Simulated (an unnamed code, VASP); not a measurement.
**HfSi in VASP and in the unnamed code**

Contents of INCAR:

```
SYSTEM = HfSi
  PREC = Accurate
  ENCUT = 400
  EDIFF = 1E-8
  ISMEAR = -1
  SIGMA = 0.05
  LREAL = .FALSE.
  LASPH = .TRUE.
  NELM = 120
  ALGO = Normal
  ISIF = 2
  LWAVE = .FALSE.
  LCHARG = .FALSE.
  GGA = PE
  LEFG = .TRUE.
  NBANDS = 14
  GGA_COMPAT = .FALSE.
```

Contents of KPOINTS:

```
regular mesh
0
G
  12 12 12
  0 0 0
```

POSCAR

```
HfSi
1.0
    0.0000000000      2.9879636168      2.9879636168
    2.9879636168      0.0000000000      2.9879636168
    2.9879636168      2.9879636168      0.0000000000
Hf Si
1 1
Direct
    0.0000000000      0.0000000000      0.0000000000
    0.2500000000      0.2500000000      0.2500000000
```

Input for the unnamed code:

```yaml
crystal:
  lattice:
    - [0.0, 2.9879636168, 2.9879636168]
    - [2.9879636168, 0.0, 2.9879636168]
    - [2.9879636168, 2.9879636168, 0.0]
  atoms:
    - { symbol: Hf, position: [0.0, 0.0, 0.0] }
    - { symbol: Si, position: [0.25, 0.25, 0.25] }
kpoints:
  mp_grid: { grid: [12, 12, 12] }
scf:
  occupations: { method: fermi_dirac, width: 0.05 }
hamiltonian:
  xc: pbe
  pseudopotentials: { kind: all_electron, datasets: crystal }
output:
  forces: true
  stress: true
  eigenvalues: true
  efg: { contact_densities: true }
```

Alike in both runs: task electric field gradients; functional PBE; k mesh 12 × 12 × 12; occupations fermi-dirac, width 0.05 eV; no spin polarisation.

|  | VASP | unnamed code |
| --- | --- | --- |
| version | VASP 6.6.1 | unnamed code |
| potentials or method | VASP PAW PBE potentials, release 64 (Hf_pv, Si), cutoff 400 eV | all-electron PAW with datasets made for the crystal, scalar-relativistic |

```tsv
	VASP	unnamed code	unnamed code less VASP
pressure (GPa)	2.7	2.8	+0.10
```

The unnamed code ran all-electron here, and VASP with PAW potentials.

Spin-orbit coupling is off throughout.
